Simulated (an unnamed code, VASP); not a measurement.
Te: VASP beside the unnamed code

```
CELL_PARAMETERS angstrom
4.32118 0.00000 0.00000
-2.16059 3.74225 0.00000
0.00000 0.00000 5.95200
ATOMIC_POSITIONS crystal
Te 0.28361 0.00000 0.16667
Te 0.00000 0.28361 0.83333
Te 0.71639 0.71639 0.50000
```

Alike in both runs: functional PBEsol; k mesh 12 × 12 × 8; occupations gaussian, width 0.1 eV; no spin polarisation.

The unnamed code relaxed the structure, and its values are those at the end. VASP's run is a single point on that final structure, the one shown.

|  | VASP | unnamed code |
| --- | --- | --- |
| version | VASP 6.6.1 | unnamed code |
| potentials or method | VASP PAW PBE potentials, release 64 (Te) | scalar-relativistic, plane waves, PAW |
| plane-wave cutoff (eV) | 520 | 420 |
| valence electrons in the cell | 18 | 48 |

|  | VASP | unnamed code | unnamed code less VASP |
| --- | --- | --- | --- |
| gap on the k mesh at the Fermi level (eV) | none | none | - |
| pressure (GPa) | 0.0 | 0.0 | -0.07 |
| rms of the force components (eV/Å) | 0.013 | 0.003 | -0.0098 |

VASP's potentials were made for PBE, not for PBEsol. A gap of «none» marks a metal or a gap that the smearing closes. The functional is the same, so the differences come from potentials, cutoffs and numerics. VASP's potentials hold 18 valence electrons a cell and the unnamed code's 48, so a difference there can come from the potentials and not from the codes.

Neither program's run includes spin-orbit coupling.
